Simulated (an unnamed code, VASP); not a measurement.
**Two plane-wave programs on InAs**

INCAR

```
SYSTEM = InAs
PREC = Accurate ; ENCUT = 510
EDIFF = 1E-6 ; ISMEAR = -1
SIGMA = 0.02 ; LREAL = .FALSE.
LASPH = .TRUE. ; NELM = 120
ALGO = Normal ; ISIF = 2
LWAVE = .FALSE. ; LCHARG = .FALSE.
GGA = PE ; NBANDS = 21
GGA_COMPAT = .FALSE.
```

File KPOINTS:

```
Automatic mesh
0
G
  8 8 8
  0 0 0
```

File POSCAR:

```
InAs
1.0
    0.0763647618      3.0545904732      3.0545904732
    3.0545904732      0.0763647618      3.0545904732
    3.1309552350      3.1309552350      0.0000000000
In As
1 1
Direct
    0.0041818212      0.0041818212     -0.0041818212
    0.2458181788      0.2458181788      0.2541818212
```

Input for the unnamed code:

```yaml
crystal:
  lattice:
    - [0.0763647618, 3.0545904732, 3.0545904732]
    - [3.0545904732, 0.0763647618, 3.0545904732]
    - [3.130955235, 3.130955235, 0.0]
  atoms:
    - { symbol: In, position: [0.0041818212, 0.0041818212, -0.0041818212] }
    - { symbol: As, position: [0.2458181788, 0.2458181788, 0.2541818212] }
kpoints:
  mp_grid: { grid: [8, 8, 8] }
  band_path:
    path:
      - [0.0, 0.0, 0.0]
      - [-0.5, -0.5, 0.0]
      - [-0.375, -0.375, 0.25]
      - [-0.375, 0.0, 0.375]
      - [0.0, 0.0, 0.5]
      - [-0.5, -0.25, 0.25]
    npoints: 1
hamiltonian:
  xc: pbe
scf:
  occupations: { method: fermi_dirac, width: 0.02 }
  n_extra_bands: 4
output:
  forces: true
  stress: true
  eigenvalues: true
```

Change from the starting cell: shear_xy strain +5.0%.

Alike in both runs: task single point; functional PBE; k mesh 8 × 8 × 8; occupations fermi-dirac, width 0.02 eV; no spin polarisation.

|  | VASP | unnamed code |
| --- | --- | --- |
| version | VASP 6.6.1 | unnamed code |
| potentials or method | VASP PAW PBE potentials, release 64 (In_d, As_d) | plane waves, PAW |
| plane-wave cutoff (eV) | 510 | 420 |
| valence electrons in the cell | 28 | 28 |

```csv
,VASP,unnamed code,unnamed code less VASP
pressure (GPa),2.1,2.0,-0.07
"traceless stress, the component that is largest in VASP (GPa)",-1.75,-1.74,+0.005
rms of the force components (eV/Å),0.009,0.009,0.0000
```

Atom by atom the forces differ by 0.000 eV/Å (rms over components).
